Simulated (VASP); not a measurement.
# LaWO4 (P1) in VASP: a series of runs, part 2 of 2

VASP 6.6.1. The steps go on from the part before.

### 3 Single point, PBE

INCAR reads:

```
SYSTEM = LaWO4
PREC     = Accurate       ! precision mode
ENCUT    = 520            ! plane-wave cutoff, eV
EDIFF    = 1E-7           ! SCF threshold, eV
ISMEAR   = 0              ! smearing method
SIGMA    = 0.1            ! smearing width, eV
LREAL    = .False.        ! projectors in reciprocal space
LASPH    = .True.         ! aspherical terms in the spheres
NELM     = 100            ! most SCF steps
ALGO     = Normal         ! electronic algorithm
ISIF     = 2              ! what is computed and relaxed
LWAVE    = .False.        ! write WAVECAR
LCHARG   = .False.        ! write CHGCAR
GGA      = PE             ! functional
NBANDS   = 61             ! bands
```

KPOINTS reads:

```
Automatic mesh
0
Gamma
  3 3 3
  0 0 0
```

POSCAR reads:

```
LaWO4
1.0
    0.0005830000      5.5662100000      0.0002200000
    5.5688450000      0.0005830000     -0.0010490000
    2.7858720000      2.7831540000     -6.1477960000
W La O
2 2 8
Direct
    0.3760946167      0.1253199873      0.7497534531
    0.6305016813      0.8771368751      0.2480685100
    0.8721605931      0.6263161722      0.7413552547
    0.1244658317      0.3907522555      0.2496165265
    0.2104559595      0.3542608540      0.5949665019
    0.8148266830      0.2223815253      0.1099302878
    0.6814215095      0.0202647617      0.6064935556
    0.5399807381      0.7003205347      0.1093283121
    0.7717554554      0.6194310451      0.4207690045
    0.1283355818      0.8241269487      0.9150872483
    0.3003830376      0.9587931046      0.3891591898
    0.4091944859      0.3282157237      0.8983578382
```

Potentials or basis: VASP PAW PBE potentials, release 64 (W_sv, La, O).

Launch:

```console
$ cat potpaw_PBE.64/W_sv/POTCAR potpaw_PBE.64/La/POTCAR potpaw_PBE.64/O/POTCAR > POTCAR
$ mpirun -np 1 vasp_std > vasp.out
```

OUTCAR:

```text
SYSTEM = LaWO4
   PREC = Accurate
   ENCUT = 520
   EDIFF = 1E-7
   ISMEAR = 0
   LREAL = .False.
   LASPH = .True.
   NELM = 100
   ISIF = 2
   GGA = PE

 ion  position               nearest neighbor table
   1  0.376  0.125  0.750-  10 1.83   7 1.85   5 1.86  12 1.89
   2  0.631  0.877  0.248-   8 1.84   6 1.87  11 1.89   9 1.91
   3  0.872  0.626  0.741-   7 2.46   5 2.59   9 2.62  12 2.65   6 2.67  10 2.70  11 2.72   8 2.80

   4  0.124  0.391  0.250-   8 2.49   9 2.53  11 2.58  12 2.61   6 2.64   5 2.68  10 2.69
   5  0.210  0.354  0.595-   1 1.86   3 2.59   4 2.68
   6  0.815  0.222  0.110-   2 1.87   4 2.64   3 2.67
   7  0.681  0.020  0.606-   1 1.85   3 2.46
   8  0.540  0.700  0.109-   2 1.84   4 2.49   3 2.80
   9  0.772  0.619  0.421-   2 1.91   4 2.53   3 2.62
  10  0.128  0.824  0.915-   1 1.83   4 2.69   3 2.70
  11  0.300  0.959  0.389-   2 1.89   4 2.58   3 2.72
  12  0.409  0.328  0.898-   1 1.89   4 2.61   3 2.65

  LATTYP: Found a triclinic cell.
 ALAT       =     5.5688451293
 B/A-ratio  =     1.4140270500
 C/A-ratio  =     1.3106199482
 COS(alpha) =     0.0000778683
 COS(beta)  =     0.3811016785
 COS(gamma) =     0.7073480823

  Lattice vectors:

 A1 = (   5.5688450000,   0.0005830000,  -0.0010490000)
 A2 = (   5.5694280000,   5.5667930000,  -0.0008290000)
 A3 = (   2.7829730000,  -2.7825710000,   6.1467470000)

Analysis of symmetry for initial positions (statically):
=====================================================================
 Subroutine PRICEL returns:
 Original cell was already a primitive cell.

 Routine SETGRP: Setting up the symmetry group for a
 triclinic supercell.

 Subroutine GETGRP returns: Found  1 space group operations
 (whereof  1 operations were pure point group operations)
 out of a pool of  2 trial point group operations.

The static configuration has the point symmetry C_1 .

Analysis of symmetry for dynamics (positions and initial velocities):
=====================================================================
 Subroutine PRICEL returns:
 Original cell was already a primitive cell.

 Routine SETGRP: Setting up the symmetry group for a
 triclinic supercell.

 Subroutine GETGRP returns: Found  1 space group operations
 (whereof  1 operations were pure point group operations)
 out of a pool of  2 trial point group operations.

The dynamic configuration has the point symmetry C_1 .

 Subroutine INISYM returns: Found  1 space group operations
 (whereof  1 operations are pure point group operations),
 and found     1 'primitive' translations

----------------------------------------------------------------------------------------

                                     Primitive cell

  volume of cell :     190.5526

  direct lattice vectors                    reciprocal lattice vectors
     0.000583000  5.566210000  0.000220000    -0.000003488  0.179652243  0.081328356
     5.568845000  0.000583000 -0.001049000     0.179585779 -0.000022026  0.081369273
     2.785872000  2.783154000 -6.147796000    -0.000030643  0.000006433 -0.162670893

  length of vectors
     5.566210035  5.568845129  7.300850954     0.197203524  0.197159862  0.162670896

  position of ions in fractional coordinates (direct lattice)
     0.376094617  0.125319987  0.749753453
[... 71 lines left out ...]
   total plane-waves  NPLWV =  95256
   dimension x,y,z NGX =    42 NGY =   42 NGZ =   54
   dimension x,y,z NGXF=    84 NGYF=   84 NGZF=  108
   ions per type =               2   2   8
   NGX,Y,Z   is equivalent  to a cutoff of  12.54, 12.54, 12.30 a.u.
   NGXF,Y,Z  is equivalent  to a cutoff of  25.09, 25.08, 24.59 a.u.
 SYSTEM =  LaWO4
   PREC   = accura    normal or accurate (medium, high low for compatibility)
   ISTART =      0    job   : 0-new  1-cont  2-samecut
   ICHARG =      2    charge: 1-file 2-atom 10-const
   ISPIN  =      1    spin polarized calculation?
   LNONCOLLINEAR =      F non collinear calculations
   LSORBIT =      F    spin-orbit coupling
   LASPH  =      T    aspherical Exc in radial PAW
   ENCUT  =  520.0 eV  38.22 Ry    6.18 a.u.  10.35 10.35 13.57*2*pi/ulx,y,z
   NELM   =    100;   NELMIN=  2; NELMDL= -5     # of ELM steps
   EDIFF  = 0.1E-06   stopping-criterion for ELM
   LREAL  =      F    real-space projection
   EDIFFG = 0.1E-05   stopping-criterion for IOM
   NSW    =      0    number of steps for IOM
   IBRION =     -1    ionic relax: 0-MD 1-quasi-New 2-CG
   NFREE  =      0    steps in history (QN), initial steepest desc. (CG)
   ISIF   =      2    stress and relaxation
   ISYM   =      2    0-nonsym 1-usesym 2-fastsym
   POTIM  = 0.5000    time-step for ionic-motion
   TEBEG  =    0.0;   TEEND  =   0.0 temperature during run
   PSTRESS=    0.0 pullay stress
   NELECT =      98.0000    total number of electrons
   NUPDOWN=      -1.0000    fix difference up-down
   EMIN   =  10.00;   EMAX   =-10.00  energy-range for DOS
   EFERMI =   0.00;   METHOD = LEGACY
   ISMEAR =     0;   SIGMA  =   0.10  broadening in eV -4-tet -1-fermi 0-gaus
   EFERMI_NEDOS =   21; number of points for ismear=-14 and -15
   IALGO  =     38    algorithm
   IMIX   =      4    mixing-type and parameters
     AMIX     =   0.40;   BMIX     =  1.00
     AMIX_MAG =   1.60;   BMIX_MAG =  1.00
  volume/ion in A,a.u.               =      15.88       107.16
  Fermi-wavevector in a.u.,A,eV,Ry     =   1.311632  2.478624 23.407160  1.720378
  Thomas-Fermi vector in A             =   2.442080
   LORBIT       =      0    0 simple, 1 ext, 2 COOP (PROOUT), +10 PAW based schemes
   GGA     = PE    functional components
   LHFCALC =     F    Hartree Fock is set to
   AEXX    =    0.0000 exact exchange contribution
   IVDW    =     0    specifies the selected vdW correction
   LEPSILON=     F    determine dielectric tensor
   LRPA    =     F    only Hartree local field effects (RPA)
 non-spin polarized calculation
 Gauss-broadening in eV      SIGMA  =   0.10
  energy-cutoff  :      520.00
  volume of cell :      190.55
 maximum number of plane-waves:      5151
 NGX is ok and might be reduce to    42
   NGX = 21   NGY = 21   NGZ = 27

 number of electron      97.9999998 magnetization

 Free energy of the ion-electron system (eV)
  ---------------------------------------------------
  ext. energy  EPLUGINS =         0.00000000
  ---------------------------------------------------
  free energy    TOTEN  =      -106.08971527 eV

  energy without entropy =     -106.02189561  energy(sigma->0) =     -106.05580544

 E-fermi :   7.1337     XC(G=0): -10.0403

 val. band max:        7.1330898882   @ k =   0.3333   0.3333  -0.0000
 cond. band min:       7.1594270741   @ k =  -0.3333   0.0000   0.3333
 fundamental gap:      0.0263371860
 Fermi energy:         7.1336665628

 k-point     1 :       0.0000    0.0000    0.0000
  band No.  band energies     occupation
      1     -69.8271      2.00000
      2     -69.6722      2.00000
      3     -34.2805      2.00000
      4     -34.2076      2.00000
      5     -34.1688      2.00000
      6     -34.0540      2.00000
[... 885 lines left out ...]
     60       8.1500      0.00000
     61       8.1975      0.00000

------------------------ aborting loop because EDIFF is reached ----------------------------------------

  FORCE on cell =-STRESS in cart. coord.  units (eV):
  Direction    XX          YY          ZZ          XY          YZ          ZX
  --------------------------------------------------------------------------------------
  -------------------------------------------------------------------------------------
  Total       -8.3161224     -7.0463238     -8.9371785      1.1804087      0.4133194      0.0648763
  in kB      -69.9224431    -59.2459021    -75.1443186      9.9249453      3.4752136      0.5454833
  external PRESSURE =     -68.1042213 kB  Pullay stress =       0.0000000 kB

 VOLUME and BASIS-vectors are now :
 -----------------------------------------------------------------------------
  energy-cutoff  :      520.00
  volume of cell :      190.55
      direct lattice vectors                 reciprocal lattice vectors
     0.000583000  5.566210000  0.000220000    -0.000003488  0.179652243  0.081328356
     5.568845000  0.000583000 -0.001049000     0.179585779 -0.000022026  0.081369273
     2.785872000  2.783154000 -6.147796000    -0.000030643  0.000006433 -0.162670893

 POSITION                                       TOTAL-FORCE (eV/Angst)
 -----------------------------------------------------------------------------------
      2.78682      4.18017     -4.60938         1.753438     -0.113214     -0.086821
      5.57609      4.20043     -1.52586         0.726673     -0.446057     -0.808130
      5.55369      6.91830     -4.55817        -0.091642      0.024850     -0.290342
      2.87151      1.38775     -1.53497        -0.430130      0.053260      0.067975
      3.63045      2.82753     -3.65806        -0.101305     -0.748643      0.159828
      1.54513      4.84158     -0.67588        -0.233288      0.572317      0.019263
      1.80286      5.48091     -3.72847         0.056067      0.593141      0.085814
      4.20487      3.31033     -0.67274        -0.418747     -0.412159      0.485950
      4.62217      5.46718     -2.58728         0.247209      0.486090      0.547569
      7.13883      3.26165     -5.62661        -0.727666     -0.410344     -0.347462
      6.42369      2.75564     -2.39341        -0.189111     -0.210132     -0.097144
      4.33073      4.77812     -5.52317        -0.591499      0.610891      0.263501
 -----------------------------------------------------------------------------------
    total drift:                               -0.000740     -0.000108      0.000347

  FREE ENERGIE OF THE ION-ELECTRON SYSTEM (eV)
  ---------------------------------------------------
  free  energy   TOTEN  =      -106.0897152689 eV

  energy  without entropy=     -106.0218956075  energy(sigma->0) =     -106.05580544
```

It took 6.4 min on 1 thread of AMD EPYC 7R13 (Zen 3), shared host; peak memory 0.35 GiB.

Results:

| Item | Value |
| --- | --- |
| Free energy | -106.0897 eV |
| Pressure | -6.8 GPa |
| Largest force | 1.759 eV/Å |
| Band gap on the k mesh | zero (band 49 reaches 7.21 eV, above the bottom of band 50 at 7.01 eV) |

Forces on the atoms (eV/Å):
```
W    1.753 -0.113 -0.087
W    0.727 -0.446 -0.808
La  -0.092  0.025 -0.290
La  -0.430  0.053  0.068
O   -0.101 -0.749  0.160
O   -0.233  0.572  0.019
O    0.056  0.593  0.086
O   -0.419 -0.412  0.486
O    0.247  0.486  0.548
O   -0.728 -0.410 -0.347
O   -0.189 -0.210 -0.097
O   -0.591  0.611  0.264
```

Levels at points of the mesh, in eV from the Fermi level:
| k point | band 46 | band 47 | band 48 | band 49 | band 50 | band 51 | band 52 | band 53 |
| --- | --- | --- | --- | --- | --- | --- | --- | --- |
| (0.00, 0.00, 0.00) | -4.52 | -4.18 | -4.00 | -0.03 | 0.04 | 0.30 | 0.32 | 0.73 |

Caveat: the k points lie up to 0.41 Å⁻¹ apart; spin-orbit coupling is left out, which moves the levels of the heavy elements; forces of over 1 eV/Å act on the atoms, so gaps and moduli don't describe the material at rest.
